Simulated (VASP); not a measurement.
# AlNi (R-3m) in VASP: notebook

The runs below take AlNi through single point, with PBE.

Everything below comes from runs of VASP 6.6.1. Logs are shortened: lines on timing, memory, paths and dates and some standing lists are left out, and cuts for length are marked.

## 1. The cell of the first run

The structure is trigonal, space group R-3m (No. 166). The conventional cell has a = 4.054 Å, b = 4.054 Å, c = 5.040 Å, α = 90.00°, β = 90.00°, γ = 120.00°. Al (site symmetry -3m) has 8 Ni at 2.49 to 2.52 Å and 6 Al at 2.88 Å within 3.3 Å. Within 3.3 Å of Ni (site symmetry -3m) lie 8 Al at 2.49 to 2.52 Å and 6 Ni at 2.88 Å.

## 2. Single point, PBE, collinear spin, ferromagnetic start (equal xy, yz and zx shear strains of +1 %)

INCAR reads:

```
PREC = Accurate
ENCUT = 520
EDIFF = 1E-6
ISMEAR = -1
SIGMA = 0.05
LREAL = False
LASPH = True
NELM = 150
ALGO = Normal
ISIF = 2
LWAVE = False
LCHARG = False
ISPIN = 2
MAGMOM = 0 1.5
LORBIT = 11
LMAXMIX = 4
GGA = PE
NBANDS = 18
```

KPOINTS reads:

```
regular mesh
0
Gamma
  13 13 13
```

POSCAR reads:

```
AlNi
1.0
    2.8810000000      0.0144050000      0.0144050000
    0.0144050000      2.8810000000      0.0144050000
    0.0144050000      0.0144050000      2.8810000000
Al Ni
1 1
Direct
    0.0000000000      0.0000000000      0.0000000000
    0.5000000000      0.5000000000      0.5000000000
```

Potentials or basis: VASP PAW PBE potentials, release 64 (Al, Ni).

Run with:

```console
$ cat potpaw_PBE.64/Al/POTCAR potpaw_PBE.64/Ni/POTCAR > POTCAR
$ mpirun -np 1 vasp_std > vasp.out
```

OUTCAR:

```text
PREC = Accurate
   ENCUT = 520
   EDIFF = 1E-6
   ISMEAR = -1
   LREAL = False
   LASPH = True
   NELM = 150
   ISIF = 2
   ISPIN = 2
   LORBIT = 11
   GGA = PE

 ion  position               nearest neighbor table
   1  0.000  0.000  0.000-   2 2.49   2 2.49   2 2.49   2 2.49   2 2.49   2 2.49   2 2.52   2 2.52

   2  0.500  0.500  0.500-   1 2.49   1 2.49   1 2.49   1 2.49   1 2.49   1 2.49   1 2.52   1 2.52

  LATTYP: Found a trigonal (rhomboedric) cell.
 ALAT       =     2.8810720241
 COS(alpha) =     0.0100244988

  Lattice vectors:

 A1 = (   2.8810000000,   0.0144050000,   0.0144050000)
 A2 = (   0.0144050000,   2.8810000000,   0.0144050000)
 A3 = (   0.0144050000,   0.0144050000,   2.8810000000)

Analysis of symmetry for initial positions (statically):
=====================================================================
 Subroutine PRICEL returns:
 Original cell was already a primitive cell.

 Routine SETGRP: Setting up the symmetry group for a
 trigonal (rhombohedral) supercell.

 Subroutine GETGRP returns: Found 12 space group operations
 (whereof 12 operations were pure point group operations)
 out of a pool of 12 trial point group operations.

The static configuration has the point symmetry D_3d.

Analysis of symmetry for dynamics (positions and initial velocities):
=====================================================================
 Subroutine PRICEL returns:
 Original cell was already a primitive cell.

 Routine SETGRP: Setting up the symmetry group for a
 trigonal (rhombohedral) supercell.

 Subroutine GETGRP returns: Found 12 space group operations
 (whereof 12 operations were pure point group operations)
 out of a pool of 12 trial point group operations.

The dynamic configuration has the point symmetry D_3d.

Analysis of structural, dynamic, and magnetic symmetry:
=====================================================================
 Subroutine PRICEL returns:
 Original cell was already a primitive cell.

 Routine SETGRP: Setting up the symmetry group for a
 trigonal (rhombohedral) supercell.

 Subroutine GETGRP returns: Found 12 space group operations
 (whereof 12 operations were pure point group operations)
 out of a pool of 12 trial point group operations.

The overall configuration has the point symmetry D_3d.

 Subroutine INISYM returns: Found 12 space group operations
 (whereof 12 operations are pure point group operations),
 and found     1 'primitive' translations

[... 117 lines left out ...]
  Thomas-Fermi vector in A             =   2.464804
   LORBIT       =     11    0 simple, 1 ext, 2 COOP (PROOUT), +10 PAW based schemes
   GGA     = PE    functional components
   LHFCALC =     F    Hartree Fock is set to
   AEXX    =    0.0000 exact exchange contribution
   IVDW    =     0    specifies the selected vdW correction
   LEPSILON=     F    determine dielectric tensor
   LRPA    =     F    only Hartree local field effects (RPA)
 spin polarized calculation
  energy-cutoff  :      520.00
  volume of cell :       23.91
 maximum number of plane-waves:       663
 NGX is ok and might be reduce to    24

 number of electron      13.0000014 magnetization      -0.0004235

 number of electron      13.0000014 magnetization       0.0005016

 Free energy of the ion-electron system (eV)
  ---------------------------------------------------
  ext. energy  EPLUGINS =         0.00000000
  ---------------------------------------------------
  free energy    TOTEN  =       -10.54064991 eV

  energy without entropy =      -10.53567491  energy(sigma->0) =      -10.53816241

 E-fermi :  10.0091     XC(G=0): -12.0485

 val. band max:        9.9754933659   @ k =   0.3846   0.2308   0.1538
 cond. band min:      10.0417895677   @ k =  -0.3846   0.3077   0.1538
 fundamental gap:      0.0662962018
 Fermi energy:        10.0091042555

 spin component 1

 k-point     1 :       0.0000    0.0000    0.0000
  band No.  band energies     occupation
      1      -1.1114      1.00000
      2       6.8009      1.00000
      3       6.8009      1.00000
      4       8.4727      1.00000
      5       8.4727      1.00000
      6       8.5094      1.00000
[... 493 lines left out ...]
     17      33.0021      0.00000
     18      35.1722      0.00000

 [... further k-points ...]

 spin component 2

 k-point     1 :       0.0000    0.0000    0.0000
  band No.  band energies     occupation
      1      -1.1115      1.00000
      2       6.8011      1.00000
      3       6.8011      1.00000
      4       8.4730      1.00000
      5       8.4730      1.00000
      6       8.5096      1.00000
[... 493 lines left out ...]
     17      33.0021      0.00000
     18      35.1722      0.00000

 [... further k-points ...]

------------------------ aborting loop because EDIFF is reached ----------------------------------------

  FORCE on cell =-STRESS in cart. coord.  units (eV):
  Direction    XX          YY          ZZ          XY          YZ          ZX
  --------------------------------------------------------------------------------------
  -------------------------------------------------------------------------------------
  Total        0.2993611      0.2993611      0.2993611     -0.1845554     -0.1845554     -0.1845554
  in kB       20.0589710     20.0589710     20.0589710    -12.3663050    -12.3663050    -12.3663050
  external PRESSURE =      20.0589710 kB  Pullay stress =       0.0000000 kB

 VOLUME and BASIS-vectors are now :
 -----------------------------------------------------------------------------
  energy-cutoff  :      520.00
  volume of cell :       23.91
      direct lattice vectors                 reciprocal lattice vectors
     2.881000000  0.014405000  0.014405000     0.347118970 -0.001726960 -0.001726960
     0.014405000  2.881000000  0.014405000    -0.001726960  0.347118970 -0.001726960
     0.014405000  0.014405000  2.881000000    -0.001726960 -0.001726960  0.347118970

 POSITION                                       TOTAL-FORCE (eV/Angst)
 -----------------------------------------------------------------------------------
      0.00000      0.00000      0.00000         0.000000     -0.000000      0.000000
      1.45490      1.45490      1.45490        -0.000000      0.000000      0.000000
 -----------------------------------------------------------------------------------
    total drift:                                0.000000      0.000000     -0.000000

  FREE ENERGIE OF THE ION-ELECTRON SYSTEM (eV)
  ---------------------------------------------------
  free  energy   TOTEN  =       -10.5406499066 eV

  energy  without entropy=      -10.5356749075  energy(sigma->0) =      -10.53816241

 total charge

# of ion       s       p       d       tot
------------------------------------------
    1        0.384   0.414   0.000   0.798
    2        0.475   0.516   8.475   9.466
--------------------------------------------------
tot          0.859   0.930   8.475  10.263

 magnetization (x)

# of ion       s       p       d       tot
------------------------------------------
    1        0.000  -0.000   0.000   0.000
    2       -0.000  -0.000   0.000   0.000
--------------------------------------------------
tot          0.000  -0.000   0.000   0.000
```

Run time: 1.8 min. Hardware: 1 thread of AMD EPYC 9R45 (Zen 5), shared host; peak memory 0.24 GiB.

Results:

```yaml
Free_energy: -10.5406 eV
Pressure: 2.0 GPa
Net_moment: 0.00 μB per cell
Valence_electrons_inside_the_program's_atomic_spheres: Al 0.80; Ni 9.47
```

Caveat: the cell differs from its parent crystal (equal xy, yz and zx shear strains of +1 %); the moments typed at the start vanished in this run.

## 3. Single point, PBE, collinear spin, ferromagnetic start (equal xy, yz and zx shear strains of +3 %)

INCAR reads:

```
SYSTEM = AlNi
PREC     = Accurate       ! precision mode
ENCUT    = 520            ! plane-wave cutoff, eV
EDIFF    = 1E-6           ! SCF threshold, eV
ISMEAR   = -1             ! smearing method
SIGMA    = 0.05           ! smearing width, eV
LREAL    = .False.        ! projectors in reciprocal space
LASPH    = .True.         ! aspherical terms in the spheres
NELM     = 150            ! most SCF steps
ALGO     = Normal         ! electronic algorithm
ISIF     = 2              ! what is computed and relaxed
LWAVE    = .False.        ! write WAVECAR
LCHARG   = .False.        ! write CHGCAR
ISPIN    = 2              ! spin polarisation
MAGMOM   = 0 1.5          ! initial moments
LORBIT   = 11             ! projections on sites
LMAXMIX  = 4              ! l up to which the mixer works
GGA      = PE             ! functional
NBANDS   = 18             ! bands
```

KPOINTS reads:

```
regular mesh
0
Gamma
  13 13 13
  0 0 0
```

POSCAR reads:

```
AlNi
1.0
    2.8810000000      0.0432150000      0.0432150000
    0.0432150000      2.8810000000      0.0432150000
    0.0432150000      0.0432150000      2.8810000000
Al Ni
1 1
Direct
    0.0000000000      0.0000000000      0.0000000000
    0.5000000000      0.5000000000      0.5000000000
```

Potentials or basis: VASP PAW PBE potentials, release 64 (Al, Ni).

Run with:

```console
$ cat potpaw_PBE.64/Al/POTCAR potpaw_PBE.64/Ni/POTCAR > POTCAR
$ mpirun -np 1 vasp_std > vasp.out
```

Wall time 1.7 min (1 thread of AMD EPYC 9R45 (Zen 5), shared host); peak memory 0.24 GiB.

The run converged. Its results:

```
Free energy                                           : -10.5194 eV
Pressure                                              : 2.5 GPa
Net moment                                            : 0.00 μB per cell
Valence electrons inside the program's atomic spheres : Al 0.80; Ni 9.47
```

Stress tensor (GPa, compression positive):
```
 2.45 -3.46 -3.46
-3.46  2.45 -3.46
-3.46 -3.46  2.45
```

Levels at points of the mesh, in eV from the Fermi level:
Spin up:
| k point | band 4 | band 5 | band 6 | band 7 | band 8 | band 9 |
| --- | --- | --- | --- | --- | --- | --- |
| (0.00, 0.00, 0.00) | -1.58 | -1.58 | -1.47 | 5.43 | 5.43 | 5.73 |
Spin down:
| k point | band 4 | band 5 | band 6 | band 7 | band 8 | band 9 |
| --- | --- | --- | --- | --- | --- | --- |
| (0.00, 0.00, 0.00) | -1.58 | -1.58 | -1.47 | 5.43 | 5.43 | 5.73 |

Caveat: the cell differs from its parent crystal (equal xy, yz and zx shear strains of +3 %); the moments typed at the start vanished in this run.
